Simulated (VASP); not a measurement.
Here is a VASP 6.6.1 calculation.

File INCAR:

```
SYSTEM = HfC
PREC     = Accurate       ! precision mode
ENCUT    = 600            ! plane-wave cutoff, eV
EDIFF    = 1E-6           ! SCF threshold, eV
ISMEAR   = 0              ! smearing method
SIGMA    = 0.05           ! smearing width, eV
LREAL    = .FALSE.        ! projectors in reciprocal space
LASPH    = .TRUE.         ! aspherical terms in the spheres
NELM     = 80             ! most SCF steps
ALGO     = Normal         ! electronic algorithm
ISIF     = 4              ! what is computed and relaxed
LWAVE    = .FALSE.        ! write WAVECAR
LCHARG   = .FALSE.        ! write CHGCAR
GGA      = PS             ! functional
IBRION   = 2              ! ionic algorithm
NSW      = 60             ! ionic steps
EDIFFG   = -0.01          ! ionic threshold
```

The input KPOINTS:

```
Automatic mesh
0
G
  12 12 10
  0 0 0
```

POSCAR

```
HfC
1.0
    3.1827914694      0.0000000000      0.0000000000
   -1.5913957347      2.7563782674      0.0000000000
    0.0000000000      0.0000000000      2.8645791849
Hf C
1 1
Direct
    0.0000000000      0.0000000000      0.0000000000
    0.6666666667      0.3333333333      0.5000000000
```

Potentials or basis: VASP PAW PBE potentials, release 64 (Hf_pv, C).

The run is started by

```sh
$ cat potpaw_PBE.64/Hf_pv/POTCAR potpaw_PBE.64/C/POTCAR > POTCAR
$ mpirun -np 1 vasp_std > vasp.out
```

Q: Predict the band gap on the k mesh.

A: Zero (bands 7 and 8 overlap by 0.17 eV).

Final structure:
```
Hf C
1.0
     3.18176    0.00000    0.00000
    -1.59088    2.75548    0.00000
     0.00000    0.00000    2.86644
Hf C
1 1
Direct
  0.00000 0.00000 0.00000
  0.66667 0.33333 0.50000
```

Caveat: spin-orbit coupling is left out, which moves the levels of the heavy elements.

Timing: the PBEsol cell relaxation behind this (2 atoms in its input) took 46 s of wall time on one MPI rank of Intel Xeon Platinum 8259CL (Skylake/Cascade Lake). The host was shared, so the time is rough.
